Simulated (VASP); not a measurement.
# Zn2CdSe3 (P6_3mc) in VASP: relaxation of cell and atoms with PBE

Aim: the relaxation of cell and atoms of Zn2CdSe3 with PBE.

Everything below comes from runs of VASP 6.6.1. Logs are shortened: lines on timing, memory, paths and dates and some standing lists are left out, and cuts for length are marked.

## 1. The cell of the first run

The structure is hexagonal, space group P6_3mc (No. 186). The conventional cell has a = 4.148 Å, b = 4.148 Å, c = 20.570 Å, α = 90.00°, β = 90.00°, γ = 120.00°. Within 3.3 Å of Zn (site symmetry 3m) lie 4 Se at 2.48 to 2.52 Å. Zn (site symmetry 3m) has 4 Se at 2.49 to 2.52 Å within 3.3 Å. Cd (site symmetry 3m) has 4 Se at 2.63 to 2.67 Å within 3.5 Å. Within 3.3 Å of Se (site symmetry 3m) lie 1 Zn at 2.48 Å and 3 Cd at 2.63 Å. Within 3.3 Å of Se (site symmetry 3m) lie 4 Zn at 2.49 to 2.52 Å. Se (site symmetry 3m) has 3 Zn at 2.52 Å and 1 Cd at 2.67 Å within 3.3 Å.

## 2. Relaxation of cell and atoms, PBE

INCAR

```
SYSTEM = Zn2CdSe3
ALGO = Normal
EDIFF = 1E-7
EDIFFG = -0.01
ENCUT = 500
GGA = PE
GGA_COMPAT = .FALSE.
IBRION = 2
ISIF = 3
ISMEAR = 0
LASPH = .TRUE.
LCHARG = .FALSE.
LREAL = .FALSE.
LWAVE = .FALSE.
NELM = 120
NELMIN = 4
NSW = 100
PREC = Accurate
SIGMA = 0.02
```

KPOINTS

```
k-points
0
G
  6 6 2
  0 0 0
```

POSCAR

```
Zn2CdSe3
1.0
    4.1484554000      0.0000000000      0.0000000000
   -2.0742277000      3.5926678000      0.0000000000
    0.0000000000      0.0000000000     20.5700491000
Zn Cd Se
4 2 6
Direct
    0.3333333000      0.6666667000      0.9976820000
    0.3333333000      0.6666667000      0.3387040000
    0.6666667000      0.3333333000      0.4976820000
    0.6666667000      0.3333333000      0.8387040000
    0.3333333000      0.6666667000      0.6705410000
    0.6666667000      0.3333333000      0.1705410000
    0.3333333000      0.6666667000      0.1181550000
    0.3333333000      0.6666667000      0.4596600000
    0.3333333000      0.6666667000      0.8002580000
    0.6666667000      0.3333333000      0.3002580000
    0.6666667000      0.3333333000      0.6181550000
    0.6666667000      0.3333333000      0.9596600000
```

Potentials or basis: VASP PAW PBE potentials, release 64 (Zn, Cd, Se).

Launch:

```
cat potpaw_PBE.64/Zn/POTCAR potpaw_PBE.64/Cd/POTCAR potpaw_PBE.64/Se/POTCAR > POTCAR
mpirun -np 1 vasp_std > vasp.out
```

OUTCAR:

```text
SYSTEM = Zn2CdSe3
   EDIFF = 1E-7
   EDIFFG = -0.01
   ENCUT = 500
   GGA = PE
   IBRION = 2
   ISIF = 3
   ISMEAR = 0
   LASPH = .TRUE.
   LREAL = .FALSE.
   NELM = 120
   NELMIN = 4
   NSW = 100
   PREC = Accurate

 ion  position               nearest neighbor table
   1  0.333  0.667  0.998-   7 2.48  12 2.52  12 2.52  12 2.52
   2  0.333  0.667  0.339-   8 2.49  10 2.52  10 2.52  10 2.52
   3  0.667  0.333  0.498-  11 2.48   8 2.52   8 2.52   8 2.52
   4  0.667  0.333  0.839-  12 2.49   9 2.52   9 2.52   9 2.52
   5  0.333  0.667  0.671-  11 2.63  11 2.63  11 2.63   9 2.67
   6  0.667  0.333  0.171-   7 2.63   7 2.63   7 2.63  10 2.67
   7  0.333  0.667  0.118-   1 2.48   6 2.63   6 2.63   6 2.63
   8  0.333  0.667  0.460-   2 2.49   3 2.52   3 2.52   3 2.52
   9  0.333  0.667  0.800-   4 2.52   4 2.52   4 2.52   5 2.67
  10  0.667  0.333  0.300-   2 2.52   2 2.52   2 2.52   6 2.67
  11  0.667  0.333  0.618-   3 2.48   5 2.63   5 2.63   5 2.63
  12  0.667  0.333  0.960-   4 2.49   1 2.52   1 2.52   1 2.52

  LATTYP: Found a hexagonal cell.
 ALAT       =     4.1484554000
 C/A-ratio  =     4.9584838492

  Lattice vectors:

 A1 = (   4.1484554000,   0.0000000000,   0.0000000000)
 A2 = (  -2.0742277000,   3.5926678000,   0.0000000000)
 A3 = (   0.0000000000,   0.0000000000,  20.5700491000)

Analysis of symmetry for initial positions (statically):
=====================================================================
 Subroutine PRICEL returns:
 Original cell was already a primitive cell.

 Routine SETGRP: Setting up the symmetry group for a
 hexagonal supercell.

 Subroutine GETGRP returns: Found 12 space group operations
 (whereof  6 operations were pure point group operations)
 out of a pool of 24 trial point group operations.

The static configuration has the point symmetry C_3v.
 The point group associated with its full space group is C_6v.

Analysis of symmetry for dynamics (positions and initial velocities):
=====================================================================
 Subroutine PRICEL returns:
 Original cell was already a primitive cell.

 Routine SETGRP: Setting up the symmetry group for a
 hexagonal supercell.

 Subroutine GETGRP returns: Found 12 space group operations
 (whereof  6 operations were pure point group operations)
 out of a pool of 24 trial point group operations.

The dynamic configuration has the point symmetry C_3v.
 The point group associated with its full space group is C_6v.

 Subroutine INISYM returns: Found 12 space group operations
 (whereof  6 operations are pure point group operations),
 and found     1 'primitive' translations

----------------------------------------------------------------------------------------

                                     Primitive cell

  volume of cell :     306.5765

  direct lattice vectors                    reciprocal lattice vectors
     4.148455400  0.000000000  0.000000000     0.241053574  0.139172344  0.000000000
    -2.074227700  3.592667800  0.000000000     0.000000000  0.278344689  0.000000000
     0.000000000  0.000000000 20.570049100     0.000000000  0.000000000  0.048614371

  length of vectors
     4.148455400  4.148455432 20.570049100     0.278344691  0.278344689  0.048614371

  position of ions in fractional coordinates (direct lattice)
     0.333333300  0.666666700  0.997682000
     0.333333300  0.666666700  0.338704000
     0.666666700  0.333333300  0.497682000
     0.666666700  0.333333300  0.838704000
     0.333333300  0.666666700  0.670541000
     0.666666700  0.333333300  0.170541000
     0.333333300  0.666666700  0.118155000
     0.333333300  0.666666700  0.459660000
     0.333333300  0.666666700  0.800258000
     0.666666700  0.333333300  0.300258000
     0.666666700  0.333333300  0.618155000
     0.666666700  0.333333300  0.959660000

  ion indices of the primitive-cell ions
   primitive index   ion index
                 1           1
                 2           2
                 3           3
                 4           4
                 5           5
                 6           6
                 7           7
[... 65 lines left out ...]
   NELM   =    120;   NELMIN=  4; NELMDL= -5     # of ELM steps
   EDIFF  = 0.1E-06   stopping-criterion for ELM
   LREAL  =      F    real-space projection
   EDIFFG = -.1E-01   stopping-criterion for IOM
   NSW    =    100    number of steps for IOM
   IBRION =      2    ionic relax: 0-MD 1-quasi-New 2-CG
   NFREE  =      1    steps in history (QN), initial steepest desc. (CG)
   ISIF   =      3    stress and relaxation
   ISYM   =      2    0-nonsym 1-usesym 2-fastsym
   POTIM  = 0.5000    time-step for ionic-motion
   TEBEG  =    0.0;   TEEND  =   0.0 temperature during run
   PSTRESS=    0.0 pullay stress
   NELECT =     108.0000    total number of electrons
   NUPDOWN=      -1.0000    fix difference up-down
   EMIN   =  10.00;   EMAX   =-10.00  energy-range for DOS
   EFERMI =   0.00;   METHOD = LEGACY
   ISMEAR =     0;   SIGMA  =   0.02  broadening in eV -4-tet -1-fermi 0-gaus
   EFERMI_NEDOS =   21; number of points for ismear=-14 and -15
   IALGO  =     38    algorithm
   IMIX   =      4    mixing-type and parameters
     AMIX     =   0.40;   BMIX     =  1.00
     AMIX_MAG =   1.60;   BMIX_MAG =  1.00
  volume/ion in A,a.u.               =      25.55       172.41
  Fermi-wavevector in a.u.,A,eV,Ry     =   1.156209  2.184919 18.188541  1.336820
  Thomas-Fermi vector in A             =   2.292831
   LORBIT       =      0    0 simple, 1 ext, 2 COOP (PROOUT), +10 PAW based schemes
   GGA     = PE    functional components
   LHFCALC =     F    Hartree Fock is set to
   AEXX    =    0.0000 exact exchange contribution
   IVDW    =     0    specifies the selected vdW correction
   LEPSILON=     F    determine dielectric tensor
   LRPA    =     F    only Hartree local field effects (RPA)
 conjugate gradient relaxation of ions
 non-spin polarized calculation
 Gauss-broadening in eV      SIGMA  =   0.02
  energy-cutoff  :      500.00
  volume of cell :      306.58
 maximum number of plane-waves:      7832
   NGX = 15   NGY = 15   NGZ = 75

--------------------------------------- Ionic step        1  -------------------------------------------

 number of electron     107.9999941 magnetization

 Free energy of the ion-electron system (eV)
  ---------------------------------------------------
  ext. energy  EPLUGINS =         0.00000000
  ---------------------------------------------------
  free energy    TOTEN  =       -34.81069510 eV

  energy without entropy =      -34.81069510  energy(sigma->0) =      -34.81069510

------------------------ aborting loop because EDIFF is reached ----------------------------------------

  FORCE on cell =-STRESS in cart. coord.  units (eV):
  Direction    XX          YY          ZZ          XY          YZ          ZX
  --------------------------------------------------------------------------------------
  -------------------------------------------------------------------------------------
  Total        0.4343265      0.4343265      0.4839967      0.0000000      0.0000000      0.0000000
  in kB        2.2698027      2.2698028      2.5293806      0.0000000      0.0000000      0.0000000
  external PRESSURE =       2.3563287 kB  Pullay stress =       0.0000000 kB

 VOLUME and BASIS-vectors are now :
 -----------------------------------------------------------------------------
  energy-cutoff  :      500.00
  volume of cell :      306.58
      direct lattice vectors                 reciprocal lattice vectors
     4.148455400  0.000000000  0.000000000     0.241053574  0.139172344  0.000000000
    -2.074227700  3.592667800  0.000000000     0.000000000  0.278344689  0.000000000
     0.000000000  0.000000000 20.570049100     0.000000000  0.000000000  0.048614371

 POSITION                                       TOTAL-FORCE (eV/Angst)
 -----------------------------------------------------------------------------------
     -0.00000      2.39511     20.52237         0.000000     -0.000000     -0.003551
     -0.00000      2.39511      6.96716        -0.000000     -0.000000      0.000478
      2.07423      1.19756     10.23734         0.000000      0.000000     -0.003551
      2.07423      1.19756     17.25218         0.000000     -0.000000      0.000478
     -0.00000      2.39511     13.79306         0.000000      0.000000      0.006618
      2.07423      1.19756      3.50804        -0.000000     -0.000000      0.006618
     -0.00000      2.39511      2.43045         0.000000     -0.000000     -0.018586
     -0.00000      2.39511      9.45523         0.000000      0.000000      0.000656
     -0.00000      2.39511     16.46135        -0.000000      0.000000      0.014385
      2.07423      1.19756      6.17632        -0.000000      0.000000      0.014385
      2.07423      1.19756     12.71548        -0.000000      0.000000     -0.018586
      2.07423      1.19756     19.74025        -0.000000      0.000000      0.000656
 -----------------------------------------------------------------------------------
    total drift:                                0.000063     -0.000038      0.002740

  FREE ENERGIE OF THE ION-ELECTRON SYSTEM (eV)
  ---------------------------------------------------
  free  energy   TOTEN  =       -34.8106950986 eV

  energy  without entropy=      -34.8106950986  energy(sigma->0) =      -34.81069510

--------------------------------------- Ionic step        2  -------------------------------------------

 number of electron     107.9999941 magnetization

 Free energy of the ion-electron system (eV)
  ---------------------------------------------------
  ext. energy  EPLUGINS =         0.00000000
  ---------------------------------------------------
  free energy    TOTEN  =       -34.81166155 eV

  energy without entropy =      -34.81166155  energy(sigma->0) =      -34.81166155

 E-fermi :   1.2669     XC(G=0):  -8.9554

 val. band max:        1.1284367564   @ k =   0.0000   0.0000   0.0000
 cond. band min:       1.8386507208   @ k =   0.0000   0.0000   0.0000
 fundamental gap:      0.7102139643
 Fermi energy:         1.2668783783

 k-point     1 :       0.0000    0.0000    0.0000
  band No.  band energies     occupation
      1     -11.7851      2.00000
      2     -11.7309      2.00000
      3     -11.5164      2.00000
      4     -11.3858      2.00000
      5     -11.2044      2.00000
      6     -11.1271      2.00000
[... 927 lines left out ...]
     63       6.8772      0.00000
     64       6.8772      0.00000

------------------------ aborting loop because EDIFF is reached ----------------------------------------

  FORCE on cell =-STRESS in cart. coord.  units (eV):
  Direction    XX          YY          ZZ          XY          YZ          ZX
  --------------------------------------------------------------------------------------
  -------------------------------------------------------------------------------------
  Total       -0.0974172     -0.0974172     -0.1094272      0.0000000      0.0000000      0.0000000
  in kB       -0.5063465     -0.5063466     -0.5687709      0.0000000      0.0000000      0.0000000
  external PRESSURE =      -0.5271547 kB  Pullay stress =       0.0000000 kB

 VOLUME and BASIS-vectors are now :
 -----------------------------------------------------------------------------
  energy-cutoff  :      500.00
  volume of cell :      308.25
      direct lattice vectors                 reciprocal lattice vectors
     4.155698971  0.000000000  0.000000000     0.240633407  0.138929761 -0.000000000
    -2.077849486  3.598940917 -0.000000000     0.000000000  0.277859521  0.000000000
     0.000000000  0.000000000 20.610073764    -0.000000000  0.000000000  0.048519962

 POSITION                                       TOTAL-FORCE (eV/Angst)
 -----------------------------------------------------------------------------------
     -0.00000      2.39929     20.56213        -0.000000      0.000000     -0.001417
     -0.00000      2.39929      6.98074         0.000000     -0.000000      0.006969
      2.07785      1.19965     10.25709        -0.000000      0.000000     -0.001417
      2.07785      1.19965     17.28577        -0.000000      0.000000      0.006969
     -0.00000      2.39929     13.82022        -0.000000      0.000000     -0.004279
      2.07785      1.19965      3.51518         0.000000     -0.000000     -0.004279
     -0.00000      2.39929      2.43428        -0.000000      0.000000     -0.003493
     -0.00000      2.39929      9.47366        -0.000000      0.000000     -0.004832
     -0.00000      2.39929     16.49407         0.000000      0.000000      0.007051
      2.07785      1.19965      6.18903         0.000000      0.000000      0.007051
      2.07785      1.19965     12.73932        -0.000000      0.000000     -0.003493
      2.07785      1.19965     19.77870         0.000000     -0.000000     -0.004832
 -----------------------------------------------------------------------------------
    total drift:                                0.000063     -0.000038      0.002360

  FREE ENERGIE OF THE ION-ELECTRON SYSTEM (eV)
  ---------------------------------------------------
  free  energy   TOTEN  =       -34.8116615539 eV

  energy  without entropy=      -34.8116615539  energy(sigma->0) =      -34.81166155

 reached required accuracy - stopping structural energy minimisation
```

It took 7.5 min on 1 thread of Oxide Virtual Turin-like, shared host; peak memory 0.45 GiB.

Results:

| Property | Result |
| --- | --- |
| Free energy | -34.8117 eV |
| Relaxed volume | 25.69 Å³/atom |
| Relaxed cell | a = 4.156 Å, b = 4.156 Å, c = 20.610 Å, α = 90.00°, β = 90.00°, γ = 120.00° |
| Space group after relaxing (to 0.1 Å) | P6_3mc (No. 186) |
| Energy gained by relaxing | 0.1 meV/atom |
| Ionic steps | 2 |
| Pressure after relaxing | -0.1 GPa |
| Largest force after relaxing | 0.007 eV/Å |
| Band gap on the k mesh | 0.71 eV |

Forces in eV/Å, atoms in the order of the input:
```
Zn   0.000  0.000 -0.001
Zn   0.000  0.000  0.007
Zn   0.000  0.000 -0.001
Zn   0.000  0.000  0.007
Cd   0.000  0.000 -0.004
Cd   0.000  0.000 -0.004
Se   0.000  0.000 -0.003
Se   0.000  0.000 -0.005
Se   0.000  0.000  0.007
Se   0.000  0.000  0.007
Se   0.000  0.000 -0.003
Se   0.000  0.000 -0.005
```

Step by step:
```tsv
step	energy change (eV)	largest force (eV/Å)	pressure (GPa)	volume (Å³)
1	0.0000	0.0186	0.24	306.58
2	-0.0010	0.0071	-0.05	308.25
```

Final structure:
```yaml
crystal:
  lattice:
    - [4.15570, 0.00000, 0.00000]
    - [-2.07785, 3.59894, 0.00000]
    - [0.00000, 0.00000, 20.61007]
  atoms:
    - { symbol: Zn, position: [0.33333, 0.66667, 0.99767] }
    - { symbol: Zn, position: [0.33333, 0.66667, 0.33871] }
    - { symbol: Zn, position: [0.66667, 0.33333, 0.49767] }
    - { symbol: Zn, position: [0.66667, 0.33333, 0.83871] }
    - { symbol: Cd, position: [0.33333, 0.66667, 0.67056] }
    - { symbol: Cd, position: [0.66667, 0.33333, 0.17056] }
    - { symbol: Se, position: [0.33333, 0.66667, 0.11811] }
    - { symbol: Se, position: [0.33333, 0.66667, 0.45966] }
    - { symbol: Se, position: [0.33333, 0.66667, 0.80029] }
    - { symbol: Se, position: [0.66667, 0.33333, 0.30029] }
    - { symbol: Se, position: [0.66667, 0.33333, 0.61811] }
    - { symbol: Se, position: [0.66667, 0.33333, 0.95966] }
```

Levels at points of the mesh, in eV from the valence-band top:
| k point | band 50 | band 51 | band 52 | band 53 | band 54 | band 55 | band 56 | band 57 | band 58 | band 59 |
| --- | --- | --- | --- | --- | --- | --- | --- | --- | --- | --- |
| (0.00, 0.00, 0.00) | -0.26 | -0.08 | -0.08 | 0.00 | 0.00 | 0.71 | 1.86 | 2.00 | 2.06 | 2.51 |
| (0.50, 0.00, 0.00) | -1.36 | -1.35 | -1.29 | -0.94 | -0.77 | 2.44 | 2.56 | 2.87 | 3.10 | 3.10 |
| (0.00, 0.00, 0.50) | -0.55 | -0.04 | -0.04 | -0.04 | -0.04 | 1.36 | 1.36 | 1.99 | 1.99 | 2.67 |
| (0.50, 0.00, 0.50) | -1.49 | -1.46 | -1.46 | -0.84 | -0.84 | 2.66 | 2.66 | 2.81 | 2.81 | 3.18 |

Caveat: semilocal functionals underestimate gaps, and a narrow one can read as zero.
